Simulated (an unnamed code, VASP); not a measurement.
# One calculation of SnO2, two programs

Contents of POSCAR:

```
SnO2
1.0
   -1.9995434671      1.9995434671      5.0765747286
    1.9995434671     -1.9995434671      5.0765747286
    1.9995434671      1.9995434671     -5.0765747286
Sn O
2 4
Direct
    0.7500000000      0.2500000000      0.5000000000
    0.0000000000      0.0000000000      0.0000000000
    0.7963663280      0.7963663280      0.0000000000
    0.9536336720      0.4536336720      0.5000000000
    0.2036336720      0.2036336720      0.0000000000
    0.5463663280      0.0463663280      0.5000000000
```

File INCAR.step1:

```
  PREC = Accurate
  ENCUT = 520
  ISMEAR = 0
  SIGMA = 0.05
  LREAL = False
  LASPH = True
  NELM = 80
  NBANDS = 35
  GGA = PE
  ALGO = Normal
  EDIFF = 1E-4
  LWAVE = True
  LCHARG = False
```

INCAR.step2

```
  PREC = Accurate
  ENCUT = 520
  EDIFF = 1E-6
  ISMEAR = 0
  SIGMA = 0.05
  LREAL = False
  LASPH = True
  NELM = 80
  ALGO = Normal
  ISIF = 2
  LWAVE = False
  LCHARG = False
  METAGGA = R2SCAN
  LMIXTAU = True
  NBANDS = 35
  ISTART = 1
```

File KPOINTS:

```
regular mesh
0
Gamma
  10 10 10
```

Input for the unnamed code:

```yaml
crystal:
  lattice:
    - [-1.9995434671, 1.9995434671, 5.0765747286]
    - [1.9995434671, -1.9995434671, 5.0765747286]
    - [1.9995434671, 1.9995434671, -5.0765747286]
  atoms:
    - { symbol: Sn, position: [0.75, 0.25, 0.5] }
    - { symbol: Sn, position: [0.0, 0.0, 0.0] }
    - { symbol: O, position: [0.796366328, 0.796366328, 0.0] }
    - { symbol: O, position: [0.953633672, 0.453633672, 0.5] }
    - { symbol: O, position: [0.203633672, 0.203633672, 0.0] }
    - { symbol: O, position: [0.546366328, 0.046366328, 0.5] }
basis:
  ecutwfc: 500
kpoints:
  mp_grid: { grid: [10, 10, 10] }
hamiltonian:
  xc: r2scan
scf:
  occupations: { method: gaussian, width: 0.05 }
output:
  forces: true
  stress: true
  eigenvalues: true
```

Change from the starting cell: strain -0.0050 x Voigt [0, 0, 1, 0, 0, 0], atoms carried along.

Alike in both runs: task single point; functional r2SCAN; k mesh 10 × 10 × 10; occupations gaussian, width 0.05 eV; no spin polarisation.

|  | VASP | unnamed code |
| --- | --- | --- |
| version | VASP 6.6.1 | unnamed code |
| potentials or method | VASP PAW PBE potentials, release 64 (Sn_d, O) | scalar-relativistic, plane waves, PAW |
| plane-wave cutoff (eV) | 520 | 500 |
| valence electrons in the cell | 52 | 52 |

```csv
,VASP,unnamed code,unnamed code less VASP
gap on the k mesh at the Fermi level (eV),2.43,2.41,-0.025
least direct gap on the mesh (eV),2.85,2.82,-0.026
pressure (GPa),2.1,1.1,-1.03
"traceless stress, the component that is largest in VASP (GPa)",1.21,0.88,-0.330
rms of the force components (eV/Å),0.067,0.045,-0.0223
```

VASP's potentials were made for PBE, not for r2SCAN. Atom by atom the forces differ by 0.022 eV/Å (rms over components).

Time and hardware:

|  | unnamed code | VASP |
| --- | --- | --- |
| wall time | 25 s | not given |
| run on | 1 thread | 1 core |
| processor | Intel Xeon at 2.7 GHz | virtual AMD Turin |
| launch command | `dft run input.yaml --threads 1 --pin off --max-ram 2560MiB --backend cpu --events-out ev --progress --plain --runs-dir out` | `mpirun -np 1 vasp_std > vasp.out` |

Each run was timed once on a host shared with other jobs, which can slow it. A run may also have computed things that aren't shown. The unnamed code was a development build. These times show the scale of the cost.
